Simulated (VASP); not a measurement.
# Ni (Fm-3m) in VASP: single point with PBE

Aim: the single point of Ni with PBE.

Program: VASP 6.6.1. These are calculated values, not measurements. Logs are shortened: lines on timing, memory, paths and dates and some standing lists are left out, and cuts for length are marked.

**1. The cell of the first run**

The structure is cubic, space group Fm-3m (No. 225). Conventional cell: a = 3.520 Å, b = 3.520 Å, c = 3.520 Å, α = 90.00°, β = 90.00°, γ = 90.00°. Ni (site symmetry m-3m) has 12 Ni at 2.49 Å within 3.3 Å.

**2. Single point, PBE, collinear spin, ferromagnetic start**

The input, INCAR:

```
PREC     = Accurate       # precision mode
ENCUT    = 600            # plane-wave cutoff, eV
EDIFF    = 1E-6           # SCF threshold, eV
ISMEAR   = 0              # smearing method
SIGMA    = 0.05           # smearing width, eV
LREAL    = False          # projectors in reciprocal space
LASPH    = True           # aspherical terms in the spheres
NELM     = 200            # most SCF steps
ALGO     = Normal         # electronic algorithm
ISIF     = 2              # what is computed and relaxed
LWAVE    = False          # write WAVECAR
LCHARG   = False          # write CHGCAR
ISPIN    = 2              # spin polarisation
MAGMOM   = 0.7            # initial moments
LORBIT   = 11             # projections on sites
LMAXMIX  = 4              # l up to which the mixer works
GGA      = PE             # functional
NBANDS   = 15             # bands
GGA_COMPAT= False
```

The input, KPOINTS:

```
Automatic mesh
0
Gamma
  16 16 16
```

The input, POSCAR:

```
Ni
1.0
    0.0000000000      1.7600025826      1.7600025826
    1.7600025826      0.0000000000      1.7600025826
    1.7600025826      1.7600025826      0.0000000000
Ni
1
Direct
    0.0000000000      0.0000000000      0.0000000000
```

Potentials or basis: VASP PAW PBE potentials, release 64 (Ni).

Run with:

```sh
> cat potpaw_PBE.64/Ni/POTCAR > POTCAR
> mpirun -np 1 vasp_std > vasp.out
```

OUTCAR:

```text
PREC = Accurate
   ENCUT = 600
   EDIFF = 1E-6
   ISMEAR = 0
   LREAL = False
   LASPH = True
   NELM = 200
   ISIF = 2
   ISPIN = 2
   LORBIT = 11
   GGA = PE

 ion  position               nearest neighbor table
   1  0.000  0.000  0.000-

  LATTYP: Found a face centered cubic cell.
 ALAT       =     3.5200051652

  Lattice vectors:

 A1 = (   0.0000000000,   1.7600025826,   1.7600025826)
 A2 = (   1.7600025826,   0.0000000000,   1.7600025826)
 A3 = (   1.7600025826,   1.7600025826,   0.0000000000)

Analysis of symmetry for initial positions (statically):
=====================================================================
 Subroutine PRICEL returns:
 Original cell was already a primitive cell.

 Routine SETGRP: Setting up the symmetry group for a
 face centered cubic supercell.

 Subroutine GETGRP returns: Found 48 space group operations
 (whereof 48 operations were pure point group operations)
 out of a pool of 48 trial point group operations.

The static configuration has the point symmetry O_h .

Analysis of symmetry for dynamics (positions and initial velocities):
=====================================================================
 Subroutine PRICEL returns:
 Original cell was already a primitive cell.

 Routine SETGRP: Setting up the symmetry group for a
 face centered cubic supercell.

 Subroutine GETGRP returns: Found 48 space group operations
 (whereof 48 operations were pure point group operations)
 out of a pool of 48 trial point group operations.

The dynamic configuration has the point symmetry O_h .

Analysis of structural, dynamic, and magnetic symmetry:
=====================================================================
 Subroutine PRICEL returns:
 Original cell was already a primitive cell.

 Routine SETGRP: Setting up the symmetry group for a
 face centered cubic supercell.

 Subroutine GETGRP returns: Found 48 space group operations
 (whereof 48 operations were pure point group operations)
 out of a pool of 48 trial point group operations.

The overall configuration has the point symmetry O_h .

 Subroutine INISYM returns: Found 48 space group operations
 (whereof 48 operations are pure point group operations),
 and found     1 'primitive' translations

----------------------------------------------------------------------------------------

                                     Primitive cell

  volume of cell :      10.9036

  direct lattice vectors                    reciprocal lattice vectors
     0.000000000  1.760002583  1.760002583    -0.284090492  0.284090492  0.284090492
     1.760002583  0.000000000  1.760002583     0.284090492 -0.284090492  0.284090492
     1.760002583  1.760002583  0.000000000     0.284090492  0.284090492 -0.284090492

  length of vectors
     2.489019522  2.489019522  2.489019522     0.492059166  0.492059166  0.492059166

  position of ions in fractional coordinates (direct lattice)
     0.000000000  0.000000000  0.000000000

  ion indices of the primitive-cell ions
   primitive index   ion index
                 1           1

----------------------------------------------------------------------------------------

 KPOINTS: Automatic mesh

Automatic generation of k-mesh.
 Grid dimensions read from file:
 generate k-points for:   16   16   16

 Generating k-lattice:

  Cartesian coordinates                     Fractional coordinates (reciprocal lattice)
    -0.017755656  0.017755656  0.017755656     0.062500000  0.000000000  0.000000000
     0.017755656 -0.017755656  0.017755656     0.000000000  0.062500000  0.000000000
     0.017755656  0.017755656 -0.017755656     0.000000000  0.000000000  0.062500000

  Length of vectors
     0.030753698  0.030753698  0.030753698

  Shift w.r.t. Gamma in fractional coordinates (k-lattice)
     0.000000000  0.000000000  0.000000000

 Subroutine IBZKPT returns following result:
 ===========================================

 Found    145 irreducible k-points:

 Following reciprocal coordinates:
            Coordinates               Weight
  0.000000  0.000000  0.000000      1.000000
  0.062500  0.000000  0.000000      8.000000
  0.125000  0.000000  0.000000      8.000000
  0.187500  0.000000  0.000000      8.000000
  0.250000  0.000000  0.000000      8.000000
  0.312500  0.000000  0.000000      8.000000
[... 16 lines left out ...]
 -0.125000  0.062500  0.000000     24.000000
 -0.062500  0.062500  0.000000     12.000000
 [... further k-points ...]
   k-points           NKPTS =    145   k-points in BZ     NKDIM =    145   number of bands    NBANDS=     15
   number of dos      NEDOS =    301   number of ions     NIONS =      1
   total plane-waves  NPLWV =   8000
   dimension x,y,z NGX =    20 NGY =   20 NGZ =   20
   dimension x,y,z NGXF=    40 NGYF=   40 NGZF=   40
   ions per type =               1
   NGX,Y,Z   is equivalent  to a cutoff of  13.36, 13.36, 13.36 a.u.
   NGXF,Y,Z  is equivalent  to a cutoff of  26.72, 26.72, 26.72 a.u.
 SYSTEM =  unknown system
   PREC   = accura    normal or accurate (medium, high low for compatibility)
   ISTART =      0    job   : 0-new  1-cont  2-samecut
   ICHARG =      2    charge: 1-file 2-atom 10-const
   ISPIN  =      2    spin polarized calculation?
   LNONCOLLINEAR =      F non collinear calculations
   LSORBIT =      F    spin-orbit coupling
   LASPH  =      T    aspherical Exc in radial PAW
   ENCUT  =  600.0 eV  44.10 Ry    6.64 a.u.   4.97  4.97  4.97*2*pi/ulx,y,z
   NELM   =    200;   NELMIN=  2; NELMDL= -5     # of ELM steps
   EDIFF  = 0.1E-05   stopping-criterion for ELM
   LREAL  =      F    real-space projection
   EDIFFG = 0.1E-04   stopping-criterion for IOM
   NSW    =      0    number of steps for IOM
   IBRION =     -1    ionic relax: 0-MD 1-quasi-New 2-CG
   NFREE  =      0    steps in history (QN), initial steepest desc. (CG)
   ISIF   =      2    stress and relaxation
   ISYM   =      2    0-nonsym 1-usesym 2-fastsym
   POTIM  = 0.5000    time-step for ionic-motion
   TEBEG  =    0.0;   TEEND  =   0.0 temperature during run
   PSTRESS=    0.0 pullay stress
   NELECT =      10.0000    total number of electrons
   NUPDOWN=      -1.0000    fix difference up-down
   EMIN   =  10.00;   EMAX   =-10.00  energy-range for DOS
   EFERMI =   0.00;   METHOD = LEGACY
   ISMEAR =     0;   SIGMA  =   0.05  broadening in eV -4-tet -1-fermi 0-gaus
   EFERMI_NEDOS =   21; number of points for ismear=-14 and -15
   IALGO  =     38    algorithm
   IMIX   =      4    mixing-type and parameters
     AMIX     =   0.40;   BMIX     =  1.00
     AMIX_MAG =   1.60;   BMIX_MAG =  1.00
  volume/ion in A,a.u.               =      10.90        73.58
  Fermi-wavevector in a.u.,A,eV,Ry     =   1.590565  3.005733 34.421355  2.529898
  Thomas-Fermi vector in A             =   2.689241
   LORBIT       =     11    0 simple, 1 ext, 2 COOP (PROOUT), +10 PAW based schemes
   GGA     = PE    functional components
   LHFCALC =     F    Hartree Fock is set to
   AEXX    =    0.0000 exact exchange contribution
   IVDW    =     0    specifies the selected vdW correction
   LEPSILON=     F    determine dielectric tensor
   LRPA    =     F    only Hartree local field effects (RPA)
 spin polarized calculation
 Gauss-broadening in eV      SIGMA  =   0.05
  energy-cutoff  :      600.00
  volume of cell :       10.90
 maximum number of plane-waves:       380
   NGX =  9   NGY =  9   NGZ =  9

 number of electron      10.0000009 magnetization       0.5966002

 Free energy of the ion-electron system (eV)
  ---------------------------------------------------
  ext. energy  EPLUGINS =         0.00000000
  ---------------------------------------------------
  free energy    TOTEN  =        -5.47136024 eV

  energy without entropy =       -5.46923817  energy(sigma->0) =       -5.47029921

 E-fermi :   9.3559     XC(G=0): -13.2420

 val. band max:        9.3516737644   @ k =   0.3750   0.1875   0.0000
 cond. band min:       9.3564038526   @ k =  -0.3125   0.1250   0.0000
 fundamental gap:      0.0047300883
 Fermi energy:         9.3558692255

 spin component 1

 k-point     1 :       0.0000    0.0000    0.0000
  band No.  band energies     occupation
      1       0.3518      1.00000
      2       6.9334      1.00000
      3       6.9334      1.00000
      4       6.9334      1.00000
      5       8.1122      1.00000
      6       8.1122      1.00000
      7      33.0495      0.00000
      8      36.8968      0.00000
      9      36.8968      0.00000
     10      36.8968      0.00000
     11      39.8289      0.00000
     12      39.8289      0.00000
     13      39.8289      0.00000
     14      42.7930      0.00000
     15      49.0732      0.00000

 k-point     2 :       0.0625    0.0000    0.0000
  band No.  band energies     occupation
      1       0.5044      1.00000
      2       6.8942      1.00000
      3       6.9673      1.00000
      4       6.9673      1.00000
      5       8.0978      1.00000
      6       8.0978      1.00000
      7      32.5313      0.00000
      8      35.1132      0.00000
      9      36.5333      0.00000
     10      36.5333      0.00000
     11      40.3666      0.00000
     12      40.3666      0.00000
     13      40.9006      0.00000
     14      44.0632      0.00000
     15      47.6388      0.00000
[... 365 lines left out ...]
      3       7.1173      1.00000
      4       7.1226      1.00000
      5       7.9561      1.00000
      6       8.1623      1.00000
      7      29.1582      0.00000
      8      31.9109      0.00000
      9      35.6145      0.00000
     10      37.5616      0.00000
     11      39.4581      0.00000
     12      40.5888      0.00000
     13      43.2158      0.00000
     14      44.5470      0.00000
     15      46.7606      0.00000

 k-point    24 :      -0.0625    0.0625    0.0000
  band No.  band energies     occupation
      1       0.7560      1.00000
      2       6.8227      1.00000
      3       7.0160      1.00000
      4       7.0345      1.00000
      5       8.0289      1.00000
      6       8.1268      1.00000
      7      31.6846      0.00000
      8      33.3200      0.00000
      9      35.6369      0.00000
     10      37.4739      0.00000
     11      39.9991      0.00000
     12      40.1039      0.00000
     13      43.0760      0.00000
     14      45.1938      0.00000
     15      45.6077      0.00000

 [... further k-points ...]

 spin component 2

 k-point     1 :       0.0000    0.0000    0.0000
  band No.  band energies     occupation
      1       0.3137      1.00000
      2       7.6594      1.00000
      3       7.6594      1.00000
      4       7.6594      1.00000
      5       8.6615      1.00000
      6       8.6615      1.00000
      7      32.8879      0.00000
      8      36.8729      0.00000
      9      36.8729      0.00000
     10      36.8729      0.00000
     11      39.9226      0.00000
     12      39.9226      0.00000
     13      39.9226      0.00000
     14      42.6737      0.00000
     15      49.2608      0.00000

 k-point     2 :       0.0625    0.0000    0.0000
  band No.  band energies     occupation
      1       0.4665      1.00000
      2       7.6151      1.00000
      3       7.6947      1.00000
      4       7.6947      1.00000
      5       8.6463      1.00000
      6       8.6463      1.00000
      7      32.4246      0.00000
      8      35.0873      0.00000
      9      36.5367      0.00000
     10      36.5367      0.00000
     11      40.4279      0.00000
     12      40.4279      0.00000
     13      40.8989      0.00000
     14      43.9977      0.00000
     15      47.7952      0.00000
[... 365 lines left out ...]
      3       7.8359      1.00000
      4       7.8490      1.00000
      5       8.4999      1.00000
      6       8.7286      1.00000
      7      29.2096      0.00000
      8      31.9172      0.00000
      9      35.5565      0.00000
     10      37.5698      0.00000
     11      39.4209      0.00000
     12      40.6232      0.00000
     13      43.3799      0.00000
     14      44.4947      0.00000
     15      46.9472      0.00000

 k-point    24 :      -0.0625    0.0625    0.0000
  band No.  band energies     occupation
      1       0.7185      1.00000
      2       7.5359      1.00000
      3       7.7465      1.00000
      4       7.7604      1.00000
      5       8.5731      1.00000
      6       8.6788      1.00000
      7      31.6411      0.00000
      8      33.3368      0.00000
      9      35.5997      0.00000
     10      37.4502      0.00000
     11      40.0871      0.00000
     12      40.0894      0.00000
     13      43.0585      0.00000
     14      45.3408      0.00000
     15      45.6030      0.00000

 [... further k-points ...]
[... 5 lines left out ...]
  --------------------------------------------------------------------------------------
  -------------------------------------------------------------------------------------
  Total       -0.0452706     -0.0452706     -0.0452706      0.0000000      0.0000000      0.0000000
  in kB       -6.6520709     -6.6520709     -6.6520709      0.0000000      0.0000000      0.0000000
  external PRESSURE =      -6.6520709 kB  Pullay stress =       0.0000000 kB

 VOLUME and BASIS-vectors are now :
 -----------------------------------------------------------------------------
  energy-cutoff  :      600.00
  volume of cell :       10.90
      direct lattice vectors                 reciprocal lattice vectors
     0.000000000  1.760002583  1.760002583    -0.284090492  0.284090492  0.284090492
     1.760002583  0.000000000  1.760002583     0.284090492 -0.284090492  0.284090492
     1.760002583  1.760002583  0.000000000     0.284090492  0.284090492 -0.284090492

 POSITION                                       TOTAL-FORCE (eV/Angst)
 -----------------------------------------------------------------------------------
      0.00000      0.00000      0.00000         0.000000      0.000000      0.000000
 -----------------------------------------------------------------------------------
    total drift:                                0.000000      0.000000      0.000000

  FREE ENERGIE OF THE ION-ELECTRON SYSTEM (eV)
  ---------------------------------------------------
  free  energy   TOTEN  =        -5.4713602413 eV

  energy  without entropy=       -5.4692381701  energy(sigma->0) =       -5.47029921

 total charge

# of ion       s       p       d       tot
------------------------------------------
    1        0.495   0.495   8.315   9.306

 magnetization (x)

# of ion       s       p       d       tot
------------------------------------------
    1       -0.007  -0.025   0.641   0.609
```

Wall time 46 s (1 thread of Intel Xeon 8481C, shared host); peak memory 0.16 GiB.

Results:

* Free energy: -5.4714 eV
* Pressure: -0.7 GPa
* Net moment: 0.60 μB per cell
* Site moments: Ni +0.61 μB
* Valence electrons inside the program's atomic spheres: Ni 9.31
